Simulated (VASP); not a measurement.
# CoO (rocksalt type) (Fm-3m) in VASP: notebook, part 2 of 2

VASP 6.6.1.

## (3) Electric field gradients, PBE, collinear spin, ferromagnetic start (volume scaled by 0.96)

File INCAR:

```
  PREC = Accurate
  ENCUT = 520
  EDIFF = 1E-8
  ISMEAR = -1
  SIGMA = 0.08
  LREAL = F
  LASPH = T
  NELM = 150
  ALGO = Normal
  ISIF = 2
  LWAVE = F
  LCHARG = F
  ISPIN = 2
  MAGMOM = 2 0
  LORBIT = 11
  LMAXMIX = 4
  GGA = PE
  LEFG = T
  NBANDS = 18
```

File KPOINTS:

```
regular mesh
0
Gamma
  13 13 13
```

File POSCAR:

```
CoO
1.0
    0.0000000000      2.0950741128      2.0950741128
    2.0950741128      0.0000000000      2.0950741128
    2.0950741128      2.0950741128      0.0000000000
Co O
1 1
Direct
    0.0000000000      0.0000000000      0.0000000000
    0.5000000000      0.5000000000      0.5000000000
```

Potentials or basis: VASP PAW PBE potentials, release 64 (Co, O).

The run is started by

```bash
> cat potpaw_PBE.64/Co/POTCAR potpaw_PBE.64/O/POTCAR > POTCAR
> mpirun -np 1 vasp_std > vasp.out
```

OUTCAR:

```text
PREC = Accurate
   ENCUT = 520
   EDIFF = 1E-8
   ISMEAR = -1
   LREAL = F
   LASPH = T
   NELM = 150
   ISIF = 2
   ISPIN = 2
   LORBIT = 11
   GGA = PE

 ion  position               nearest neighbor table
   1  0.000  0.000  0.000-   2 2.10   2 2.10   2 2.10   2 2.10   2 2.10   2 2.10
   2  0.500  0.500  0.500-   1 2.10   1 2.10   1 2.10   1 2.10   1 2.10   1 2.10

  LATTYP: Found a face centered cubic cell.
 ALAT       =     4.1901482256

  Lattice vectors:

 A1 = (   0.0000000000,   2.0950741128,   2.0950741128)
 A2 = (   2.0950741128,   0.0000000000,   2.0950741128)
 A3 = (   2.0950741128,   2.0950741128,   0.0000000000)

Analysis of symmetry for initial positions (statically):
=====================================================================
 Subroutine PRICEL returns:
 Original cell was already a primitive cell.

 Routine SETGRP: Setting up the symmetry group for a
 face centered cubic supercell.

 Subroutine GETGRP returns: Found 48 space group operations
 (whereof 48 operations were pure point group operations)
 out of a pool of 48 trial point group operations.

The static configuration has the point symmetry O_h .

Analysis of symmetry for dynamics (positions and initial velocities):
=====================================================================
 Subroutine PRICEL returns:
 Original cell was already a primitive cell.

 Routine SETGRP: Setting up the symmetry group for a
 face centered cubic supercell.

[... 1184 lines left out ...]
     17      36.4830      0.00000
     18      38.0995      0.00000

 [... further k-points ...]
[... 5 lines left out ...]
  --------------------------------------------------------------------------------------
  -------------------------------------------------------------------------------------
  Total        0.7064421      0.7064421      0.7064421      0.0000000      0.0000000      0.0000000
  in kB       61.5402121     61.5402121     61.5402121      0.0000000      0.0000000      0.0000000
  external PRESSURE =      61.5402121 kB  Pullay stress =       0.0000000 kB

 VOLUME and BASIS-vectors are now :
 -----------------------------------------------------------------------------
  energy-cutoff  :      520.00
  volume of cell :       18.39
      direct lattice vectors                 reciprocal lattice vectors
     0.000000000  2.095074113  2.095074113    -0.238655042  0.238655042  0.238655042
     2.095074113  0.000000000  2.095074113     0.238655042 -0.238655042  0.238655042
     2.095074113  2.095074113  0.000000000     0.238655042  0.238655042 -0.238655042

 POSITION                                       TOTAL-FORCE (eV/Angst)
 -----------------------------------------------------------------------------------
      0.00000      0.00000      0.00000         0.000000      0.000000     -0.000000
      2.09507      2.09507      2.09507         0.000000     -0.000000      0.000000
 -----------------------------------------------------------------------------------
    total drift:                                0.000000     -0.000000     -0.000000

  FREE ENERGIE OF THE ION-ELECTRON SYSTEM (eV)
  ---------------------------------------------------
  free  energy   TOTEN  =       -13.0759213035 eV

  energy  without entropy=      -12.9927984257  energy(sigma->0) =      -13.03435986

 Electric field gradients (V/A^2)
---------------------------------------------------------------------
 ion       V_xx      V_yy      V_zz      V_xy      V_xz      V_yz
---------------------------------------------------------------------
   1      -0.000    -0.000    -0.000     0.001     0.001     0.001
   2      -0.000    -0.000     0.000    -0.002    -0.002    -0.002
---------------------------------------------------------------------

 Electric field gradients after diagonalization (V/A^2)
 (convention: |V_zz| > |V_xx| > |V_yy|)
----------------------------------------------------------------------
 ion       V_xx      V_yy      V_zz     asymmetry (V_yy - V_xx)/ V_zz
----------------------------------------------------------------------
   1      -0.001    -0.001     0.002       0.000
   2       0.002     0.002    -0.004       0.000
----------------------------------------------------------------------

           NMR quadrupolar parameters

 Cq : quadrupolar parameter    Cq=e*Q*V_zz/h
 eta: asymmetry parameters     (V_yy - V_xx)/ V_zz
 Q  : nuclear electric quadrupole moment in mb (millibarn)
----------------------------------------------------------------------
 ion       Cq(MHz)       eta       Q (mb)
----------------------------------------------------------------------
   1       0.000       0.000       1.000
   2      -0.000       0.000       1.000
----------------------------------------------------------------------

 total charge

# of ion       s       p       d       tot
------------------------------------------
    1        0.307   0.388   7.196   7.891
    2        1.558   3.441   0.000   4.998
--------------------------------------------------
tot          1.864   3.829   7.196  12.889

 magnetization (x)

# of ion       s       p       d       tot
------------------------------------------
    1        0.021   0.019   2.356   2.396
    2        0.029   0.213   0.000   0.242
--------------------------------------------------
tot          0.050   0.231   2.356   2.638
```

stdout:

```text
POSCAR found type information on POSCAR CoO
 POSCAR found :  2 types and       2 ions
 scaLAPACK will be used
 LDA part: xc-table for (Slater+PW92), standard interpolation
 POSCAR, INCAR and KPOINTS ok, starting setup
 FFT: planning ... GRIDC
 FFT: planning ... GRID_SOFT
 FFT: planning ... GRID
 WAVECAR not read
 entering main loop
ion   1

ion   2
```

It took 34 s on 1 thread of Intel Xeon 6975P-C (Granite Rapids), shared host; peak memory 0.18 GiB.

What came out:

* Free energy: -13.0759 eV
* Pressure: 6.2 GPa
* Net moment: 2.68 μB per cell
* Site moments: Co +2.40; O +0.24 μB
* Valence electrons inside the program's atomic spheres: Co 7.89; O 5.00

Caveat: without QUAD_EFG the Cq values of the log hold for a quadrupole moment of 1 mb, not for the nuclei; a cell with one magnetic atom can't hold antiferromagnetic order, which such compounds often take.
